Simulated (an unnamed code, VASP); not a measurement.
# Ba3Co: VASP beside the unnamed code

Contents of INCAR:

```
PREC = Accurate ; ENCUT = 520
EDIFF = 1E-6 ; ISMEAR = 0
SIGMA = 0.1 ; LREAL = F
LASPH = T ; NELM = 150
ALGO = Normal ; ISIF = 2
LWAVE = F ; LCHARG = F
ISPIN = 2 ; MAGMOM = 0 0 0 3
LORBIT = 11 ; LMAXMIX = 4
GGA = PE ; NBANDS = 32
```

File KPOINTS:

```
regular mesh
0
Gamma
  4 4 4
```

The input POSCAR:

```
Ba3Co
1.0
    4.9354962006      0.0000000000      0.0000000000
    0.0000000000      4.9354962006      0.0000000000
    0.0000000000      0.0000000000      4.9354962006
Ba Co
3 1
Direct
    0.0000000000      0.5000000000      0.5000000000
    0.5000000000      0.0000000000      0.5000000000
    0.5000000000      0.5000000000      0.0000000000
    0.0000000000      0.0000000000      0.0000000000
```

Input for the unnamed code:

```yaml
crystal:
  lattice:
    - [4.9354962006, 0.0, 0.0]
    - [0.0, 4.9354962006, 0.0]
    - [0.0, 0.0, 4.9354962006]
  atoms:
    - { symbol: Ba, position: [0.0, 0.5, 0.5] }
    - { symbol: Ba, position: [0.5, 0.0, 0.5] }
    - { symbol: Ba, position: [0.5, 0.5, 0.0] }
    - { symbol: Co, position: [0.0, 0.0, 0.0], spin: 3.0 }
basis:
  ecutwfc: 420
kpoints:
  mp_grid: { grid: [4, 4, 4] }
hamiltonian:
  xc: pbe
scf:
  occupations: { method: gaussian, width: 0.1 }
  lower_state_search: "off"
output:
  forces: true
  stress: true
  eigenvalues: true
  populations: true
magnetization:
  spin_polarized: true
```

Alike in both runs: task single point; functional PBE; k mesh 4 × 4 × 4; occupations gaussian, width 0.1 eV; collinear spin.

```csv
,VASP,unnamed code
version,VASP 6.6.1,unnamed code
potentials or method,"VASP PAW PBE potentials, release 64 (Ba_sv, Co)","scalar-relativistic, plane waves, PAW"
plane-wave cutoff (eV),520,420
valence electrons in the cell,39,47
```

|  | VASP | unnamed code | unnamed code less VASP |
| --- | --- | --- | --- |
| gap on the k mesh at the Fermi level (eV) | none | none | - |
| pressure (GPa) | 7.0 | 5.5 | -1.52 |
| net moment per atom (μB) | 0.11 | 0.11 | +0.003 |
| size of the moment on the site where the two differ most (μB) | 0.55 | 0.46 | -0.094 |

Site moments also hang on the region over which each program counts them. A gap of «none» marks a metal or a gap that the smearing closes. VASP's potentials hold 39 valence electrons a cell and the unnamed code's 47, so a difference there can come from the potentials and not from the codes.

Spin-orbit coupling is off throughout.

How long it took:

- unnamed code: 20 s of wall time on 1 thread of an Arm Neoverse V1, started by `dft run input.yaml --threads 1 --pin off --max-ram 2560MiB --backend cpu --events-out ev --progress --plain --runs-dir out`.

Each time is that of a single run on a host shared with other jobs, which can slow it. A time includes anything else that the run computed. The unnamed code was a development build.
